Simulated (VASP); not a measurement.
A run of VASP 6.6.1 is set up as follows.

The input INCAR:

```
SYSTEM = Ta2F
PREC = Accurate ; ENCUT = 520
EDIFF = 1E-6 ; ISMEAR = 0
SIGMA = 0.1 ; LREAL = .FALSE.
LASPH = .TRUE. ; NELM = 60
ALGO = Normal ; ISIF = 2
LWAVE = .FALSE. ; LCHARG = .FALSE.
GGA = PE ; NBANDS = 22
```

File KPOINTS:

```
Automatic mesh
0
G
  6 6 6
  0 0 0
```

The input POSCAR:

```
Ta2F
1.0
    1.5746129234      0.9091031952      5.7066200855
   -1.5746129234      0.9091031952      5.7066200855
    0.0000000000     -1.8182063904      5.7066200855
Ta F
2 1
Direct
    0.7767610102      0.7767610102      0.7767610102
    0.2232389898      0.2232389898      0.2232389898
    0.0000000000      0.0000000000      0.0000000000
```

Potentials or basis: VASP PAW PBE potentials, release 64 (Ta_pv, F).

Command:

```sh
$ cat potpaw_PBE.64/Ta_pv/POTCAR potpaw_PBE.64/F/POTCAR > POTCAR
$ mpirun -np 1 vasp_std > vasp.out
```

**Question.** What does it give for the pressure?

**Answer.** 0.1 GPa.

**Question.** Predict the band gap on the k mesh.

**Answer.** Zero (an odd number of electrons rules out a gap without spin polarisation).

**Question.** Estimate the largest force.

**Answer.** 0.004 eV/Å.

Stress tensor (GPa, compression positive):
```
0.00 0.00 0.00
0.00 0.00 0.00
0.00 0.00 0.29
```

Caveat: the k points lie up to 0.39 Å⁻¹ apart, too coarse for converged energies and pressures of a metal; spin-orbit coupling is left out, which moves the levels of the heavy elements.

The PBE single point behind this (3 atoms in its input) took 98 s of wall time on one MPI rank of Intel Xeon Platinum 8488C (Sapphire Rapids). The host was shared with other jobs, which can slow a run.
